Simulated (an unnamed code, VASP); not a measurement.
SnO in VASP and in the unnamed code

Contents of INCAR:

```
SYSTEM = SnO
PREC     = Accurate       ! precision mode
ENCUT    = 520            ! plane-wave cutoff, eV
EDIFF    = 1E-6           ! SCF threshold, eV
ISMEAR   = 0              ! smearing method
SIGMA    = 0.01           ! smearing width, eV
LREAL    = .FALSE.        ! projectors in reciprocal space
LASPH    = .TRUE.         ! aspherical terms in the spheres
NELM     = 100            ! most SCF steps
ALGO     = Normal         ! electronic algorithm
ISIF     = 2              ! what is computed and relaxed
LWAVE    = .FALSE.        ! write WAVECAR
LCHARG   = .FALSE.        ! write CHGCAR
GGA      = CA             ! functional
NBANDS   = 28             ! bands
```

KPOINTS

```
regular mesh
0
G
  6 4 6
  0 0 0
```

Contents of POSCAR:

```
SnO
1.0
    3.3661512779      0.0000000000      0.0000000000
    0.0000000000      5.6929549823      0.0000000000
    0.0000000000      0.0000000000      4.2359965814
Sn O
2 2
Direct
    0.0000000000      0.2319090000      0.5131440000
    0.5000000000      0.7680910000      0.0131440000
    0.0000000000      0.8912500000      0.7368570000
    0.5000000000      0.1087500000      0.2368570000
```

Input for the unnamed code:

```yaml
crystal:
  lattice:
    - [3.366151277895127, 0.0, 0.0]
    - [0.0, 5.692954982335302, 0.0]
    - [0.0, 0.0, 4.235996581446194]
  atoms:
    - { symbol: Sn, position: [0.0, 0.231909, 0.513144] }
    - { symbol: Sn, position: [0.5, 0.768091, 0.013144] }
    - { symbol: O, position: [0.0, 0.89125, 0.736857] }
    - { symbol: O, position: [0.5, 0.10875, 0.236857] }
basis:
  ecutwfc: 500.0
kpoints:
  mp_grid:
    grid: [6, 4, 6]
hamiltonian:
  xc: lda
scf:
  occupations:
    method: fixed
output:
  stress: true
```

Alike in both runs: task single point; functional LDA; k mesh 6 × 4 × 6; no spin polarisation.

|  | VASP | unnamed code |
| --- | --- | --- |
| version | VASP 6.6.1 | unnamed code |
| potentials or method | VASP PAW LDA potentials, release 64 (Sn_d, O), cutoff 520 eV | plane waves, PAW |
| occupations | gaussian, width 0.01 eV | fixed |
| valence electrons in the cell | 40 | 40 |

|  | VASP | unnamed code | unnamed code less VASP |
| --- | --- | --- | --- |
| pressure (GPa) | -5.9 | -6.1 | -0.26 |
| traceless stress, the component that is largest in VASP (GPa) | -1.01 | -1.04 | -0.031 |

LDA's correlation is that of Perdew and Zunger in VASP and of Perdew and Wang (1992) in the unnamed code.

Cost of the runs:

- unnamed code: 11 s of wall time on 1 thread of an Arm Neoverse V1.

Each run was timed once on a shared host, so it is rough. A run may also have computed things that aren't shown. The unnamed code was a development build. These times show the scale of the cost.
